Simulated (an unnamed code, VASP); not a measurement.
# One calculation of Au, two programs

File INCAR:

```
  PREC = Accurate
  ENCUT = 400
  EDIFF = 1E-8
  ISMEAR = -1
  SIGMA = 0.05
  LREAL = False
  LASPH = True
  NELM = 120
  ALGO = Normal
  ISIF = 2
  LWAVE = False
  LCHARG = False
  GGA = PS
  LEFG = True
  NBANDS = 26
  GGA_COMPAT = False
```

File KPOINTS:

```
Automatic mesh
0
Gamma
  18 18 10
```

POSCAR

```
Au
1.0
    2.9000000000      0.0000000000      0.0000000000
   -1.4500000000      2.5114736710      0.0000000000
    0.0000000000      0.0000000000      4.8800000000
Au
2
Direct
    0.3333333333      0.6666666667      0.7500000000
    0.6666666667      0.3333333333      0.2500000000
```

Input for the unnamed code:

```yaml
crystal:
  lattice:
    - [2.9, 0.0, 0.0]
    - [-1.45, 2.511473671, 0.0]
    - [0.0, 0.0, 4.88]
  atoms:
    - { symbol: Au, position: [0.3333333333, 0.6666666667, 0.75] }
    - { symbol: Au, position: [0.6666666667, 0.3333333333, 0.25] }
kpoints:
  mp_grid: { grid: [18, 18, 10] }
scf:
  occupations: { method: fermi_dirac, width: 0.05 }
hamiltonian:
  xc: pbesol
  pseudopotentials: { kind: paw }
output:
  forces: true
  stress: true
  populations: true
  efg: { quadrupole_moments_barn: { Au: 0.547 }, contact_densities: true }
  write_density: true
  write_potential: true
  elf: true
  volumetric_format: npy
```

Alike in both runs: task electric field gradients; functional PBEsol; k mesh 18 × 18 × 10; occupations fermi-dirac, width 0.05 eV; no spin polarisation.

|  | VASP | unnamed code |
| --- | --- | --- |
| version | VASP 6.6.1 | unnamed code |
| potentials or method | VASP PAW PBE potentials, release 64 (Au_sv_GW) | plane-wave PAW, scalar-relativistic |
| plane-wave cutoff (eV) | 400 | 420 |
| valence electrons in the cell | 38 | 38 |

```tsv
	VASP	unnamed code	unnamed code less VASP
size of Vzz on the site where it differs most (V/Å²)	17.0	11.5	-5.56
```

VASP's potentials were made for PBE, not for PBEsol. The functional is the same, so the differences come from potentials, cutoffs and numerics.

Spin-orbit coupling is off throughout.

Run times:

|  | unnamed code | VASP |
| --- | --- | --- |
| wall time | 13 s | not given |
| run on | 1 thread | 1 core |
| processor | Arm Neoverse V1 | AMD EPYC 7R13 (Zen 3) |
| launch command | `dft run input.yaml --threads 1 --pin off --max-ram 3072MiB --backend cpu --events-out ev --progress --plain --runs-dir out` | `mpirun -np 1 vasp_std > vasp.out` |

Each run was timed once on a host shared with other jobs, which can slow it. A time includes anything else that the run computed. The unnamed code was a development build. These times show the scale of the cost.
